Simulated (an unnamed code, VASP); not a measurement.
Two plane-wave programs on AlNi

```
Al Ni
1.0
    -2.86217    0.00000   -2.86217
     0.00000   -2.86217   -2.86217
    -2.86217   -2.86217    0.00000
Al Ni
2 2
Direct
  0.50000 0.50000 0.53706
  0.00000 0.00000 0.96294
  0.25000 0.25000 0.25000
  0.75000 0.75000 0.75000
```

Change from the starting cell: mode 10 (343.1 1/cm) frozen in, largest displacement -0.150 Å.

Alike in both runs: task single point; functional PBEsol; k mesh 18 × 18 × 18; occupations gaussian, width 0.15 eV; no spin polarisation.

|  | VASP | unnamed code |
| --- | --- | --- |
| version | VASP 6.6.1 | unnamed code |
| potentials or method | VASP PAW PBE potentials, release 64 (Al, Ni) | scalar-relativistic, plane waves, PAW |
| plane-wave cutoff (eV) | 600 | 420 |
| valence electrons in the cell | 26 | 42 |

The unnamed code gave:

- gap on the k mesh at the Fermi level (eV): none
- pressure (GPa): 2.5
- traceless stress, the component that is largest in VASP (GPa): 1.22
- rms of the force components (eV/Å): 0.743

Question: What did VASP give for the same quantities?

Answer: gap on the k mesh at the Fermi level (eV): none; pressure (GPa): 2.7; traceless stress, the component that is largest in VASP (GPa): 1.20; rms of the force components (eV/Å): 0.747.

VASP's potentials were made for PBE, not for PBEsol. Atom by atom the forces differ by 0.003 eV/Å (rms over components). A gap of «none» marks a metal or a gap that the smearing closes. VASP's potentials hold 26 valence electrons a cell and the unnamed code's 42, so a difference there can come from the potentials and not from the codes.

How long it took:

- unnamed code: 21 s of wall time on 2 threads of an Arm Neoverse V2, started by `dft run input.yaml --threads 2 --pin off --max-ram 5120MiB --backend cpu --events-out ev --progress --plain --runs-dir out`.

Each run was timed once on a host shared with other jobs, which can slow it. A run may also have computed things that aren't shown. The unnamed code was a development build.
